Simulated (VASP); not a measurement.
# ScSi2 (P6/mmm) in VASP: further runs

ScSi2 is run at these levels: RPBE, PBE+D3(BJ), r2SCAN+rVV10; tasks: single point.

Program: VASP 6.6.1. These are calculated values, not measurements. Logs are shortened: lines on timing, memory, paths and dates and some standing lists are left out, and cuts for length are marked.

## (1) The cell of the first run

The structure is hexagonal, space group P6/mmm (No. 191). Conventional cell: a = 4.065 Å, b = 4.065 Å, c = 3.649 Å, α = 90.00°, β = 90.00°, γ = 120.00°. Within 3.9 Å of Sc (site symmetry 6/mmm) lie 12 Si at 2.97 Å and 2 Sc at 3.65 Å. Within 3.1 Å of Si (site symmetry -6m2) lie 3 Si at 2.35 Å and 6 Sc at 2.97 Å.

## (2) Single point, RPBE (17.41 Å³/atom)

INCAR

```
PREC = Accurate
ENCUT = 500
EDIFF = 1E-6
ISMEAR = 0
SIGMA = 0.05
LREAL = F
LASPH = T
NELM = 120
ALGO = Normal
ISIF = 2
LWAVE = F
LCHARG = T
GGA = RP
LELF = T
LVHAR = T
NBANDS = 16
GGA_COMPAT = F
```

KPOINTS

```
regular mesh
0
Gamma
  8 8 6
```

POSCAR

```
ScSi2
1.0
    4.0652480621      0.0000000000      0.0000000000
   -2.0326240311      3.5206080945      0.0000000000
    0.0000000000      0.0000000000      3.6488639940
Sc Si
1 2
Direct
    0.0000000000      0.0000000000      0.0000000000
    0.3333333333      0.6666666667      0.5000000000
    0.6666666667      0.3333333333      0.5000000000
```

Potentials or basis: VASP PAW PBE potentials, release 64 (Sc_sv, Si).

The run is started by

```bash
cat potpaw_PBE.64/Sc_sv/POTCAR potpaw_PBE.64/Si/POTCAR > POTCAR
mpirun -np 1 vasp_std > vasp.out
```

OUTCAR:

```text
PREC = Accurate
   ENCUT = 500
   EDIFF = 1E-6
   ISMEAR = 0
   LREAL = F
   LASPH = T
   NELM = 120
   ISIF = 2
   GGA = RP

 ion  position               nearest neighbor table
   1  0.000  0.000  0.000-   2 2.97   3 2.97   2 2.97   3 2.97   3 2.97   3 2.97   2 2.97   2 2.97
                             3 2.97   3 2.97   2 2.97   2 2.97
   2  0.333  0.667  0.500-   3 2.35   3 2.35   3 2.35   1 2.97   1 2.97   1 2.97   1 2.97   1 2.97
                             1 2.97
   3  0.667  0.333  0.500-   2 2.35   2 2.35   2 2.35   1 2.97   1 2.97   1 2.97   1 2.97   1 2.97
                             1 2.97

  LATTYP: Found a hexagonal cell.
 ALAT       =     4.0652480621
 C/A-ratio  =     0.8975747453

  Lattice vectors:

 A1 = (   4.0652480621,   0.0000000000,   0.0000000000)
 A2 = (  -2.0326240311,   3.5206080945,   0.0000000000)
 A3 = (   0.0000000000,   0.0000000000,   3.6488639940)

Analysis of symmetry for initial positions (statically):
=====================================================================
 Subroutine PRICEL returns:
 Original cell was already a primitive cell.

 Routine SETGRP: Setting up the symmetry group for a
 hexagonal supercell.

 Subroutine GETGRP returns: Found 24 space group operations
 (whereof 24 operations were pure point group operations)
 out of a pool of 24 trial point group operations.

The static configuration has the point symmetry D_6h.

Analysis of symmetry for dynamics (positions and initial velocities):
=====================================================================
 Subroutine PRICEL returns:
 Original cell was already a primitive cell.

 Routine SETGRP: Setting up the symmetry group for a
 hexagonal supercell.

 Subroutine GETGRP returns: Found 24 space group operations
 (whereof 24 operations were pure point group operations)
 out of a pool of 24 trial point group operations.

The dynamic configuration has the point symmetry D_6h.

 Subroutine INISYM returns: Found 24 space group operations
 (whereof 24 operations are pure point group operations),
 and found     1 'primitive' translations

----------------------------------------------------------------------------------------

                                     Primitive cell

  volume of cell :      52.2231

  direct lattice vectors                    reciprocal lattice vectors
     4.065248062  0.000000000  0.000000000     0.245987449  0.142020920  0.000000000
    -2.032624031  3.520608095  0.000000000     0.000000000  0.284041840  0.000000000
     0.000000000  0.000000000  3.648863994     0.000000000  0.000000000  0.274057899

  length of vectors
     4.065248062  4.065248062  3.648863994     0.284041840  0.284041840  0.274057899

  position of ions in fractional coordinates (direct lattice)
     0.000000000  0.000000000  0.000000000
     0.333333333  0.666666667  0.500000000
     0.666666667  0.333333333  0.500000000

  ion indices of the primitive-cell ions
   primitive index   ion index
                 1           1
                 2           2
                 3           3

----------------------------------------------------------------------------------------

 KPOINTS: regular mesh

Automatic generation of k-mesh.
 Grid dimensions read from file:
 generate k-points for:    8    8    6

 Generating k-lattice:

  Cartesian coordinates                     Fractional coordinates (reciprocal lattice)
     0.030748431  0.017752615  0.000000000     0.125000000  0.000000000  0.000000000
     0.000000000  0.035505230  0.000000000     0.000000000  0.125000000  0.000000000
     0.000000000  0.000000000  0.045676317     0.000000000  0.000000000  0.166666667

  Length of vectors
     0.035505230  0.035505230  0.045676317

  Shift w.r.t. Gamma in fractional coordinates (k-lattice)
     0.000000000  0.000000000  0.000000000

 Subroutine IBZKPT returns following result:
 ===========================================

 Found     40 irreducible k-points:

 Following reciprocal coordinates:
            Coordinates               Weight
  0.000000  0.000000  0.000000      1.000000
  0.125000 -0.000000  0.000000      6.000000
  0.250000 -0.000000  0.000000      6.000000
  0.375000 -0.000000  0.000000      6.000000
  0.500000 -0.000000  0.000000      3.000000
  0.125000  0.125000  0.000000      6.000000
[... 16 lines left out ...]
  0.250000 -0.000000  0.333333     12.000000
  0.375000 -0.000000  0.333333     12.000000
 [... further k-points ...]
   k-points           NKPTS =     40   k-points in BZ     NKDIM =     40   number of bands    NBANDS=     16
   number of dos      NEDOS =    301   number of ions     NIONS =      3
   total plane-waves  NPLWV =  25200
   dimension x,y,z NGX =    30 NGY =   30 NGZ =   28
   dimension x,y,z NGXF=    60 NGYF=   60 NGZF=   56
   ions per type =               1   2
   NGX,Y,Z   is equivalent  to a cutoff of  12.27, 12.27, 12.76 a.u.
   NGXF,Y,Z  is equivalent  to a cutoff of  24.54, 24.54, 25.51 a.u.
 SYSTEM =  unknown system
   PREC   = accura    normal or accurate (medium, high low for compatibility)
   ISTART =      0    job   : 0-new  1-cont  2-samecut
   ICHARG =      2    charge: 1-file 2-atom 10-const
   ISPIN  =      1    spin polarized calculation?
   LNONCOLLINEAR =      F non collinear calculations
   LSORBIT =      F    spin-orbit coupling
   LASPH  =      T    aspherical Exc in radial PAW
   ENCUT  =  500.0 eV  36.75 Ry    6.06 a.u.   7.41  7.41  6.65*2*pi/ulx,y,z
   NELM   =    120;   NELMIN=  2; NELMDL= -5     # of ELM steps
   EDIFF  = 0.1E-05   stopping-criterion for ELM
   LREAL  =      F    real-space projection
   EDIFFG = 0.1E-04   stopping-criterion for IOM
   NSW    =      0    number of steps for IOM
   IBRION =     -1    ionic relax: 0-MD 1-quasi-New 2-CG
   NFREE  =      0    steps in history (QN), initial steepest desc. (CG)
   ISIF   =      2    stress and relaxation
   ISYM   =      2    0-nonsym 1-usesym 2-fastsym
   POTIM  = 0.5000    time-step for ionic-motion
   TEBEG  =    0.0;   TEEND  =   0.0 temperature during run
   PSTRESS=    0.0 pullay stress
   NELECT =      19.0000    total number of electrons
   NUPDOWN=      -1.0000    fix difference up-down
   EMIN   =  10.00;   EMAX   =-10.00  energy-range for DOS
   EFERMI =   0.00;   METHOD = LEGACY
   ISMEAR =     0;   SIGMA  =   0.05  broadening in eV -4-tet -1-fermi 0-gaus
   EFERMI_NEDOS =   21; number of points for ismear=-14 and -15
   IALGO  =     38    algorithm
   IMIX   =      4    mixing-type and parameters
     AMIX     =   0.40;   BMIX     =  1.00
     AMIX_MAG =   1.60;   BMIX_MAG =  1.00
  volume/ion in A,a.u.               =      17.41       117.47
  Fermi-wavevector in a.u.,A,eV,Ry     =   1.168706  2.208534 18.583836  1.365873
  Thomas-Fermi vector in A             =   2.305189
   LORBIT       =      0    0 simple, 1 ext, 2 COOP (PROOUT), +10 PAW based schemes
   GGA     = RP    functional components
   LHFCALC =     F    Hartree Fock is set to
   AEXX    =    0.0000 exact exchange contribution
   IVDW    =     0    specifies the selected vdW correction
   LEPSILON=     F    determine dielectric tensor
   LRPA    =     F    only Hartree local field effects (RPA)
 non-spin polarized calculation
 Gauss-broadening in eV      SIGMA  =   0.05
  energy-cutoff  :      500.00
  volume of cell :       52.22
 maximum number of plane-waves:      1358
 NGX is ok and might be reduce to    30

 number of electron      18.9999999 magnetization

 Free energy of the ion-electron system (eV)
  ---------------------------------------------------
  ext. energy  EPLUGINS =         0.00000000
  ---------------------------------------------------
  free energy    TOTEN  =       -17.25138422 eV

  energy without entropy =      -17.24744172  energy(sigma->0) =      -17.24941297

 E-fermi :   7.7014     XC(G=0): -10.5802

 val. band max:        7.6896492294   @ k =   0.1250  -0.0000   0.1667
 cond. band min:       7.7417490409   @ k =   0.3750   0.1250   0.1667
 fundamental gap:      0.0520998115
 Fermi energy:         7.7014087001

 k-point     1 :       0.0000    0.0000    0.0000
  band No.  band energies     occupation
      1     -42.2953      2.00000
      2     -20.8817      2.00000
      3     -20.8817      2.00000
      4     -20.8094      2.00000
      5      -4.7189      2.00000
      6       4.1187      2.00000
[... 8 lines left out ...]
     15      10.5974      0.00000
     16      10.5974      0.00000

 k-point     2 :       0.1250   -0.0000    0.0000
  band No.  band energies     occupation
      1     -42.2950      2.00000
      2     -20.8878      2.00000
      3     -20.8831      2.00000
      4     -20.8086      2.00000
      5      -4.5378      2.00000
      6       2.9707      2.00000
[... 8 lines left out ...]
     15      10.6966      0.00000
     16      10.9308      0.00000

 k-point     3 :       0.2500   -0.0000    0.0000
  band No.  band energies     occupation
      1     -42.2941      2.00000
      2     -20.9026      2.00000
      3     -20.8865      2.00000
      4     -20.8068      2.00000
      5      -4.0078      2.00000
      6       1.2699      2.00000
[... 8 lines left out ...]
     15      10.8047      0.00000
     16      11.9304      0.00000

 k-point     4 :       0.3750   -0.0000    0.0000
  band No.  band energies     occupation
      1     -42.2933      2.00000
      2     -20.9173      2.00000
      3     -20.8900      2.00000
      4     -20.8050      2.00000
      5      -3.1825      2.00000
      6      -0.3008      2.00000
[... 8 lines left out ...]
     15      11.8865      0.00000
     16      12.3113      0.00000
[... 324 lines left out ...]
 k-point    22 :       0.1250   -0.0000    0.3333
  band No.  band energies     occupation
      1     -42.2911      2.00000
      2     -20.8807      2.00000
      3     -20.8764      2.00000
      4     -20.8731      2.00000
      5      -3.7787      2.00000
      6       2.3081      2.00000
[... 8 lines left out ...]
     15      11.5191      0.00000
     16      12.0119      0.00000

 k-point    23 :       0.2500   -0.0000    0.3333
  band No.  band energies     occupation
      1     -42.2903      2.00000
      2     -20.8942      2.00000
      3     -20.8796      2.00000
      4     -20.8697      2.00000
      5      -3.3311      2.00000
      6       1.8495      2.00000
[... 8 lines left out ...]
     15      10.8962      0.00000
     16      12.0774      0.00000

 k-point    24 :       0.3750   -0.0000    0.3333
  band No.  band energies     occupation
      1     -42.2895      2.00000
      2     -20.9075      2.00000
      3     -20.8829      2.00000
      4     -20.8664      2.00000
      5      -2.6467      2.00000
      6       0.3376      2.00000
[... 8 lines left out ...]
     15      11.6173      0.00000
     16      12.1344      0.00000

 [... further k-points ...]

------------------------ aborting loop because EDIFF is reached ----------------------------------------

  FORCE on cell =-STRESS in cart. coord.  units (eV):
  Direction    XX          YY          ZZ          XY          YZ          ZX
  --------------------------------------------------------------------------------------
  -------------------------------------------------------------------------------------
  Total       -0.2081421     -0.2081421      0.0067009      0.0000000     -0.0000000      0.0000000
  in kB       -6.3856926     -6.3856926      0.2055811      0.0000000     -0.0000000      0.0000000
  external PRESSURE =      -4.1886014 kB  Pullay stress =       0.0000000 kB

 VOLUME and BASIS-vectors are now :
 -----------------------------------------------------------------------------
  energy-cutoff  :      500.00
  volume of cell :       52.22
      direct lattice vectors                 reciprocal lattice vectors
     4.065248062  0.000000000  0.000000000     0.245987449  0.142020920  0.000000000
    -2.032624031  3.520608095  0.000000000     0.000000000  0.284041840  0.000000000
     0.000000000  0.000000000  3.648863994     0.000000000  0.000000000  0.274057899

 POSITION                                       TOTAL-FORCE (eV/Angst)
 -----------------------------------------------------------------------------------
      0.00000      0.00000      0.00000         0.000000      0.000000     -0.000000
     -0.00000      2.34707      1.82443        -0.000000      0.000000     -0.000000
      2.03262      1.17354      1.82443         0.000000     -0.000000      0.000000
 -----------------------------------------------------------------------------------
    total drift:                                0.000000     -0.000000      0.000000

  FREE ENERGIE OF THE ION-ELECTRON SYSTEM (eV)
  ---------------------------------------------------
  free  energy   TOTEN  =       -17.2513842215 eV

  energy  without entropy=      -17.2474417240  energy(sigma->0) =      -17.24941297
```

It took 24 s on 1 thread of Intel Xeon (Emerald Rapids), shared host; peak memory 0.18 GiB.

What came out:

```yaml
Free_energy: -17.2514 eV
Pressure: -0.4 GPa
Band_gap_on_the_k_mesh: zero (an odd number of electrons rules out a gap without spin polarisation)
```

Levels at points of the mesh, in eV from the Fermi level:
```csv
k point,band 8,band 9,band 10,band 11,band 12,band 13
"(0.00, 0.00, 0.00)",-1.62,-1.32,-1.07,0.62,0.62,1.67
"(0.50, 0.00, 0.00)",-2.70,-1.59,1.19,1.61,1.68,1.88
"(0.00, 0.00, 0.50)",-2.41,-1.31,-1.31,0.23,0.25,0.25
"(0.50, 0.00, 0.50)",-4.05,-3.47,-0.49,2.04,2.27,2.87
```

Caveat: the PAW data sets were made with another functional, which shifts forces and pressure a little; an odd number of electrons without spin polarisation forces a metal; a magnetic or distorted state may lie lower.

## (3) Single point, PBE+D3(BJ)

This run uses another cell than the first one, of 14.97 Å³/atom.

INCAR

```
SYSTEM = ScSi2
PREC     = Accurate       ! precision mode
ENCUT    = 500            ! plane-wave cutoff, eV
EDIFF    = 1E-6           ! SCF threshold, eV
ISMEAR   = 0              ! smearing method
SIGMA    = 0.05           ! smearing width, eV
LREAL    = .False.        ! projectors in reciprocal space
LASPH    = .True.         ! aspherical terms in the spheres
NELM     = 120            ! most SCF steps
ALGO     = Normal         ! electronic algorithm
ISIF     = 2              ! what is computed and relaxed
LWAVE    = .False.        ! write WAVECAR
LCHARG   = .False.        ! write CHGCAR
GGA      = PE             ! functional
IVDW     = 12             ! dispersion correction
NBANDS   = 16             ! bands
GGA_COMPAT= .False.
```

KPOINTS

```
Automatic mesh
0
Gamma
  8 8 6
  0 0 0
```

POSCAR

```
ScSi2
1.0
    3.9133394349      0.0000000000      0.0000000000
   -1.9566697174      3.3890513642      0.0000000000
    0.0000000000      0.0000000000      3.3851514973
Sc Si
1 2
Direct
    0.0000000000      0.0000000000      0.0000000000
    0.3333333333      0.6666666667      0.5000000000
    0.6666666667      0.3333333333      0.5000000000
```

Potentials or basis: VASP PAW PBE potentials, release 64 (Sc_sv, Si).

The run is started by

```bash
cat potpaw_PBE.64/Sc_sv/POTCAR potpaw_PBE.64/Si/POTCAR > POTCAR
mpirun -np 1 vasp_std > vasp.out
```

Wall time 29 s (1 thread of Intel Xeon (Emerald Rapids), shared host); peak memory 0.19 GiB.

Results (log left out):

- Free energy: -19.3988 eV
- Pressure: 9.1 GPa
- Band gap on the k mesh: zero (an odd number of electrons rules out a gap without spin polarisation)
- Dispersion energy per atom: -0.487 eV

Stress tensor (GPa, compression positive):
```
9.11 0.00 0.00
0.00 9.11 0.00
0.00 0.00 9.23
```

Levels at points of the mesh, in eV from the Fermi level:
```csv
k point,band 6,band 7,band 8,band 9,band 10,band 11,band 12,band 13,band 14,band 15
"(0.00, 0.00, 0.00)",-4.20,-4.20,-1.50,-1.22,-1.16,0.50,0.50,1.96,1.96,3.58
"(0.50, 0.00, 0.00)",-9.73,-4.70,-3.19,-1.51,1.38,1.62,1.95,2.26,3.60,3.77
"(0.00, 0.00, 0.50)",-7.22,-2.61,-2.61,-1.81,-1.81,-0.06,-0.06,1.24,2.30,3.48
"(0.50, 0.00, 0.50)",-8.08,-4.97,-4.59,-4.14,-0.26,2.26,2.47,3.18,3.29,3.63
```

Caveat: three body term missing; the cell stands under pressure; an odd number of electrons without spin polarisation forces a metal; a magnetic or distorted state may lie lower.

[end of part 1 of 2]

The gap in the log of VASP goes by the Fermi energy; the results here count the filled bands.